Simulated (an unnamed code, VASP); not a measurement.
**Ta2N: VASP beside the unnamed code**

```xyz
9
Lattice="5.1283 0.0000 0.0000 -2.5641 4.4412 0.0000 0.0000 0.0000 5.0770" Properties=species:S:1:pos:R:3 pbc="T T T"
Ta    1.5875    2.7496    3.8210
Ta   -0.9766    1.6916    3.8210
Ta    1.9533    0.0000    3.8210
Ta    0.9766    1.6916    1.2560
Ta   -1.5875    2.7496    1.2560
Ta    3.1750    0.0000    1.2560
N     2.5641    1.4804    2.5385
N     0.0000    2.9608    2.5385
N     0.0000    0.0000    0.0000
```

Alike in both runs: task single point; functional LDA; k mesh 9 × 9 × 8; occupations gaussian, width 0.15 eV; no spin polarisation.

|  | VASP | unnamed code |
| --- | --- | --- |
| version | VASP 6.6.1 | unnamed code |
| potentials or method | VASP PAW LDA potentials, release 64 (Ta_pv, N), cutoff 520 eV | scalar-relativistic, plane waves, PAW |
| valence electrons in the cell | 81 | 93 |

The unnamed code gave:

```
gap on the k mesh at the Fermi level (eV)                     : none
pressure (GPa)                                                : 16.4
traceless stress, the component that is largest in VASP (GPa) : -11.83
rms of the force components (eV/Å)                            : 3.118
```

Task: Which values does VASP return?

Result: gap on the k mesh at the Fermi level (eV): none; pressure (GPa): 18.1; traceless stress, the component that is largest in VASP (GPa): -11.85; rms of the force components (eV/Å): 3.144.

LDA's correlation is that of Perdew and Zunger in VASP and of Perdew and Wang (1992) in the unnamed code. Atom by atom the forces differ by 0.030 eV/Å (rms over components). A gap of «none» marks a metal or a gap that the smearing closes. VASP's potentials hold 81 valence electrons a cell and the unnamed code's 93, so a difference there can come from the potentials and not from the codes.

Neither program's run includes spin-orbit coupling.

How long it took:

|  | VASP | unnamed code |
| --- | --- | --- |
| wall time | not given | 7.9 s |
| run on | 1 core | 4 threads |
| processor | AMD EPYC 9R45 (Zen 5) | AMD EPYC 7R43 (Zen 3) |
| launch command | `mpirun -np 1 vasp_std > vasp.out` | `dft run input.yaml --threads 4 --pin off --max-ram 8192MiB --backend cpu --events-out ev --progress --plain --runs-dir out` |

Each time is that of a single run on a host shared with other jobs, which can slow it. A time includes anything else that the run computed. The unnamed code was a development build.
